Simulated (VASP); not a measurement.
A run of VASP 6.6.1 is set up as follows.

Contents of INCAR:

```
SYSTEM = CoIrC4N4
PREC     = Accurate       ! precision mode
ENCUT    = 600            ! plane-wave cutoff, eV
EDIFF    = 1E-6           ! SCF threshold, eV
ISMEAR   = 0              ! smearing method
SIGMA    = 0.1            ! smearing width, eV
LREAL    = .False.        ! projectors in reciprocal space
LASPH    = .True.         ! aspherical terms in the spheres
NELM     = 200            ! most SCF steps
ALGO     = Normal         ! electronic algorithm
ISIF     = 2              ! what is computed and relaxed
LWAVE    = .False.        ! write WAVECAR
LCHARG   = .False.        ! write CHGCAR
ISPIN    = 2              ! spin polarisation
MAGMOM   = 3 1 0 0 0 0 0 0 0 0 ! initial moments
LORBIT   = 11             ! projections on sites
LMAXMIX  = 4              ! l up to which the mixer works
GGA      = PE             ! functional
NBANDS   = 42             ! bands
GGA_COMPAT= .False.
```

File KPOINTS:

```
Automatic mesh
0
Gamma
  4 4 4
  0 0 0
```

The input POSCAR:

```
CoIrC4N4
1.0
    5.7958410372      0.0000000000      0.0000000000
    0.0000000000      5.7958410372      0.0000000000
    0.0000000000      0.0000000000      5.7958410372
Co Ir C N
1 1 4 4
Direct
    0.0000000000      0.0000000000      0.0000000000
    0.5000000000      0.5000000000      0.5000000000
    0.1861851859      0.1861851859      0.1861851859
    0.1861851859      0.8138148141      0.8138148141
    0.8138148141      0.1861851859      0.8138148141
    0.8138148141      0.8138148141      0.1861851859
    0.3041865122      0.3041865122      0.3041865122
    0.3041865122      0.6958134878      0.6958134878
    0.6958134878      0.3041865122      0.6958134878
    0.6958134878      0.6958134878      0.3041865122
```

Potentials or basis: VASP PAW PBE potentials, release 64 (Co, Ir, C, N).

Run with:

```bash
$ cat potpaw_PBE.64/Co/POTCAR potpaw_PBE.64/Ir/POTCAR potpaw_PBE.64/C/POTCAR potpaw_PBE.64/N/POTCAR > POTCAR
$ mpirun -np 1 vasp_std > vasp.out
```

Question: Predict the band gap on the k mesh.

Answer: 0.46 eV (least direct gap 0.67 eV).

Question: Estimate the pressure.

Answer: 0.3 GPa.

Question: Estimate the net moment.

Answer: 0.00 μB per cell.

Forces on the atoms (eV/Å):
```
Co   0.000  0.000  0.000
Ir   0.000  0.000  0.000
C   -0.145 -0.145 -0.145
C   -0.145  0.145  0.145
C    0.145 -0.145  0.145
C    0.145  0.145 -0.145
N    0.088  0.088  0.088
N    0.088 -0.088 -0.088
N   -0.088  0.088 -0.088
N   -0.088 -0.088  0.088
```

Caveat: spin-orbit coupling is left out, which moves the levels of the heavy elements. A k mesh can miss the band edges.

A run of the PBE single point behind this (10 atoms in its input) took 7.3 min of wall time on one MPI rank of AMD EPYC (Zen 3). The host was shared with other jobs.
